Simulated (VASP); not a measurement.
# AlSi10O24 (a cell with a defect) in VASP: a series of runs, part 2 of 2

VASP 6.6.1. Earlier steps stand in the parts before.

### Step 3. Single point, PBE, collinear spin

INCAR reads:

```
  PREC = Accurate
  ENCUT = 520
  EDIFF = 1E-6
  ISMEAR = -1
  SIGMA = 0.01
  LREAL = Auto
  LASPH = True
  NELM = 200
  ALGO = Normal
  ISIF = 2
  LWAVE = False
  LCHARG = False
  ISPIN = 2
  MAGMOM = 0 0 0 0 0 0 0 0 0 0 0 0.06 0 0 0 0 0.66 0.08 0 0 0 0 0.03 0 0 0 0 0 0 0 0 0 0 0 0.01
  LORBIT = 11
  NUPDOWN = 1.0
  GGA = PE
  NELECT = 191.0
  NBANDS = 120
  GGA_COMPAT = False
```

KPOINTS reads:

```
Automatic mesh
0
Gamma
  1 1 1
  0.25 0.25 0.25
```

POSCAR reads:

```
AlSi10O24
1.0
   -2.5104095100      4.3481568300      5.5092742100
    5.0208190300      0.0000000000      5.5092742100
    5.0208190300      8.6963136500      0.0000000000
Si Al O
10 1 24
Direct
    0.4102397333      0.9410244653      0.0280906729
   -0.0026008023     -0.0042692496      0.2698816752
    0.5116110772      0.5015742875     -0.0044804272
    0.0822002715      0.5493613221      0.4605311502
    0.6021033276      0.0747290205      0.2024253465
    0.4074155674      0.8967856261      0.5417302558
    0.9325340667      0.4199449924      0.8008451522
    0.0121522231     -0.0063719699      0.7569853726
    0.0927921725      0.5733708937      0.9876804618
    0.6064024691      0.0672053164      0.6909222924
    0.7635330458      0.3875118574      0.4042644635
   -0.1071679521      0.4845657582      0.4664763975
    0.5634016029      0.9776033783      0.0933059116
    0.0455729752      0.7935163174      0.3899754187
    0.5695651755      0.3088401853      0.1223481966
    0.1912077231      0.0140292931      0.1246223258
    0.6265320001      0.5427519663      0.2811540272
    0.2898504329      0.4339806650      0.3919507734
    0.8320653689      0.9920877985      0.1966371444
    0.4526984856      0.7112996665      0.0342262250
    0.9254549636      0.1757875538      0.3403292244
    0.4669151436      0.0254134094      0.3662316997
    0.9910354895      0.5682127295      0.1510862327
    0.0211686562      0.4415601721      0.9199589257
    0.5548731588      0.9257706953      0.6237157148
    0.0811966344      0.8004724957      0.8791524326
    0.6169505448      0.2732855939      0.5801840271
    0.1849754717      0.0309123122      0.6093478056
    0.6958050761      0.5109282878      0.8500916254
    0.3330320528      0.4771839266      0.9520127422
    0.8190301447      0.9614773461      0.7338000605
    0.4094121427      0.6803239588      0.5691805740
    0.9540311259      0.1855982991      0.8220326832
    0.4437798289      0.0658985594      0.8553037534
    1.0369899822      0.5333132320      0.6425882450
```

Potentials or basis: VASP PAW PBE potentials, release 64 (Si, Al, O).

Launch:

```
> cat potpaw_PBE.64/Si/POTCAR potpaw_PBE.64/Al/POTCAR potpaw_PBE.64/O/POTCAR > POTCAR
> mpirun -np 1 vasp_std > vasp.out
```

Wall time 4.5 min (1 thread of Oxide Virtual Turin-like, shared host); peak memory 0.71 GiB.

Results (log left out):

| Item | Value |
| --- | --- |
| Free energy | -253.8117 eV |
| Largest force | 0.170 eV/Å |
| Net moment | 1.00 μB per cell |
| Site moments | Si -0.00, +0.00 (each value once); Al -0.01; O +0.01, -0.00, +0.61, +0.12, +0.00, +0.06 (each value once) μB |
| Valence electrons inside the program's atomic spheres | Si 1.63, 1.65, 1.67, 1.64, 1.66, 1.68 (each value once); Al 0.77; O 5.22, 5.26, 5.24, 4.90, 5.07, 5.20, 5.09, 5.25, 5.23, 5.10, 5.21 (each value once) |

Forces on the atoms (eV/Å):
```
Si  -0.005  0.016 -0.016
Si  -0.045 -0.016  0.028
Si   0.005  0.011  0.028
Si   0.170  0.016  0.003
Si  -0.028 -0.017  0.020
Si   0.085 -0.036  0.142
Si   0.007  0.041 -0.018
Si   0.016  0.012 -0.007
Si  -0.085 -0.071  0.038
Si   0.021  0.032 -0.043
Al  -0.001  0.056 -0.008
O   -0.017 -0.043 -0.041
O    0.023  0.005  0.012
O   -0.053  0.024 -0.017
O    0.021  0.014 -0.009
O    0.017  0.014 -0.024
O   -0.002 -0.045  0.009
O   -0.144  0.037  0.064
O    0.007  0.016  0.007
O   -0.014 -0.016  0.005
O    0.097 -0.019  0.001
O    0.007  0.036 -0.050
O    0.099  0.089 -0.058
O    0.005 -0.008  0.016
O   -0.005 -0.032 -0.015
O   -0.022  0.016 -0.033
O   -0.007 -0.048  0.080
O   -0.022  0.004  0.020
O   -0.001  0.016 -0.009
O    0.020 -0.028 -0.028
O    0.008  0.011 -0.007
O   -0.091  0.028 -0.131
O    0.012 -0.027  0.005
O   -0.030 -0.018  0.015
O   -0.049 -0.068  0.020
```

Caveat: the k points lie up to 0.92 Å⁻¹ apart, too coarse for converged energies, forces and pressures; the cell carries a net charge on a neutralising background, which shifts energy and pressure; the total moment is fixed, so each spin has its own Fermi level and the state may be an excited one.

### Step 4. Single point, PBE, collinear spin

INCAR reads:

```
SYSTEM = AlSi10O24
PREC = Accurate
ENCUT = 520
EDIFF = 1E-6
ISMEAR = -1
SIGMA = 0.01
LREAL = Auto
LASPH = .TRUE.
NELM = 200
ALGO = Normal
ISIF = 2
LWAVE = .FALSE.
LCHARG = .FALSE.
ISPIN = 2
MAGMOM = 0 0 0 0 0 0 0 0 0 0 0 0.06 0 0 0 0 0.66 0.08 0 0 0 0 0.03 0 0 0 0 0 0 0 0 0 0 0 0.01
LORBIT = 11
NUPDOWN = 1.0
GGA = PE
NELECT = 191.0
NBANDS = 120
GGA_COMPAT = .FALSE.
```

KPOINTS is that of step 3.

POSCAR reads:

```
AlSi10O24
1.0
   -2.5104095100      4.3481568300      5.5092742100
    5.0208190300      0.0000000000      5.5092742100
    5.0208190300      8.6963136500      0.0000000000
Si Al O
10 1 24
Direct
    0.3955422903      0.9305688672      0.0371794420
   -0.0154558755     -0.0179392675      0.2722086238
    0.5196005952      0.5024677909     -0.0002038653
    0.0724594387      0.5372539050      0.4687452823
    0.6035342679      0.0700985662      0.1950247449
    0.4171229375      0.9031965316      0.5313663049
    0.9507571352      0.4195117446      0.8016174611
    0.0107487709     -0.0076127861      0.7522444477
    0.1318570293      0.5639282690      0.9726975472
    0.5931724248      0.0624248213      0.7004040465
    0.5733858033      0.4793044021      0.4670794737
   -0.1142608078      0.4645359850      0.4777665663
    0.5554159073      0.9841033972      0.0847930007
    0.0641945023      0.7627147831      0.3645908328
    0.5534377963      0.3069025715      0.1299216785
    0.1801262182      0.0180753885      0.1263165059
    0.6419482416      0.5620395700      0.2780568257
    0.3054279013      0.4316644715      0.4436381598
    0.8321521274      0.9771353795      0.1828728939
    0.4425131708      0.6959090171      0.0608854919
    0.8872898492      0.1358650683      0.3631959137
    0.4631767137      0.0241361152      0.3590229303
    1.0677617695      0.5403368043      0.1393437976
    0.0720927007      0.4195600828      0.9079128179
    0.5581420723      0.9316654209      0.6140999452
    0.0734773916      0.7966648117      0.8743885149
    0.5589391859      0.2872602993      0.6254125576
    0.1886019289      0.0029481664      0.6044411973
    0.7239661801      0.5142134312      0.8752086017
    0.3758673878      0.5011521280      0.9105002383
    0.8112663461      0.9736854688      0.7309580763
    0.4481663031      0.6781223446      0.5490565106
    0.9686560558      0.1901733574      0.8068337732
    0.4305046228      0.0277366815      0.8610961708
    1.0179064925      0.5603807135      0.6444631781
```

Launch:

```
> cat potpaw_PBE.64/Si/POTCAR potpaw_PBE.64/Al/POTCAR potpaw_PBE.64/O/POTCAR > POTCAR
> mpirun -np 1 vasp_std > vasp.out
```

Wall time 7.6 min (1 thread of Oxide Virtual Turin-like, shared host); peak memory 0.72 GiB.

It converged, with:

* Free energy: -253.1128 eV
* Largest force: 0.164 eV/Å
* Net moment: 1.00 μB per cell
* Site moments: Si -0.00, +0.00 (each value once); Al -0.01; O +0.06, -0.00, +0.00, +0.62, +0.08, +0.03, +0.01 (each value once) μB
* Valence electrons inside the program's atomic spheres: Si 1.66, 1.68, 1.67, 1.63, 1.69 (each value once); Al 0.73; O 5.08, 5.27, 5.26, 5.24, 4.90, 5.10, 5.09, 5.25, 5.23, 5.22 (each value once)

Forces on the atoms (eV/Å):
```
Si  -0.019  0.003  0.000
Si  -0.140 -0.054 -0.001
Si   0.020  0.054  0.005
Si   0.036 -0.008  0.045
Si   0.006 -0.032 -0.020
Si   0.049 -0.031  0.033
Si   0.000  0.031 -0.045
Si   0.022 -0.018  0.001
Si  -0.075 -0.125  0.033
Si  -0.026  0.019 -0.030
Al   0.042  0.056 -0.046
O    0.016 -0.039 -0.080
O    0.040  0.003 -0.006
O   -0.004  0.018 -0.001
O   -0.018  0.002  0.018
O    0.029  0.001 -0.039
O   -0.024 -0.052  0.024
O   -0.054  0.047  0.048
O   -0.017  0.046  0.024
O   -0.008 -0.009  0.021
O    0.147  0.034  0.020
O    0.002  0.013 -0.005
O    0.092  0.128 -0.045
O    0.038  0.014  0.019
O    0.004 -0.011  0.002
O   -0.039  0.027 -0.030
O    0.011 -0.043  0.051
O   -0.015  0.019  0.009
O   -0.015 -0.016 -0.007
O    0.000 -0.034 -0.014
O    0.015 -0.005 -0.004
O   -0.072  0.001 -0.033
O    0.000 -0.002  0.014
O   -0.014  0.005  0.004
O   -0.031 -0.041  0.035
```

Caveat: the k points lie up to 0.92 Å⁻¹ apart, too coarse for converged energies, forces and pressures; the cell carries a net charge on a neutralising background, which shifts energy and pressure; the total moment is fixed, so each spin has its own Fermi level and the state may be an excited one.
